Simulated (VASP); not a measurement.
## BAs: single point with r2SCAN

The system is BAs.

```
B As
1.0
    -0.03588    2.39187    2.39187
     2.39187   -0.03588    2.39187
     2.35599    2.35599    0.00000
B As
1 1
Direct
  0.99879 0.99879 0.00121
  0.25121 0.25121 0.24879
```

This cell differs from its parent crystal: shear xy strain -3.0%.

```
Program                : VASP 6.6.1
Task                   : single point
Functional             : r2SCAN
Potentials or basis    : VASP PAW PBE potentials, release 64 (B, As)
Cutoff                 : 520 eV
k mesh                 : 10 × 10 × 10
Occupations            : gaussian, width 0.01 eV
Spin                   : no spin polarisation
Dipole correction      : no
Further INCAR settings : ALGO = Normal; EDIFF = 1e-07; NBANDS = 11
```

* Pressure: 0.4 GPa
* Largest force: 0.005 eV/Å
* Band gap on the k mesh: 1.18 eV (least direct gap 3.08 eV)

Forces in eV/Å, atoms in the order of the input:
```
B    0.000  0.000 -0.005
As   0.000  0.000  0.005
```

Stress tensor (GPa, compression positive):
```
0.42 4.75 0.00
4.75 0.42 0.00
0.00 0.00 0.24
```

Levels at points of the mesh, in eV from the valence-band top:
| k point | band 2 | band 3 | band 4 | band 5 | band 6 | band 7 |
| --- | --- | --- | --- | --- | --- | --- |
| (0.00, 0.00, 0.00) | -0.23 | -0.13 | 0.00 | 3.08 | 3.23 | 3.56 |
| (0.50, 0.00, 0.00) | -9.34 | -1.98 | -1.91 | 3.03 | 4.93 | 5.11 |
| (0.50, 0.50, 0.00) | -9.16 | -4.64 | -4.17 | 1.21 | 1.88 | 11.91 |
| (0.00, 0.00, 0.50) | -9.32 | -2.18 | -2.13 | 2.61 | 4.76 | 4.95 |
| (0.50, 0.00, 0.50) | -9.16 | -4.41 | -4.41 | 1.50 | 1.58 | 11.90 |

Wall time 2.4 min on 1 thread of Intel(R) Xeon(R) Platinum 8488C (Sapphire Rapids), on a shared host, peak memory 0.2 GiB.

Caveat: the cell differs from its parent crystal (shear xy strain -3.0%); the PAW data sets were made with another functional, which shifts forces and pressure a little. A k mesh can miss the band edges.
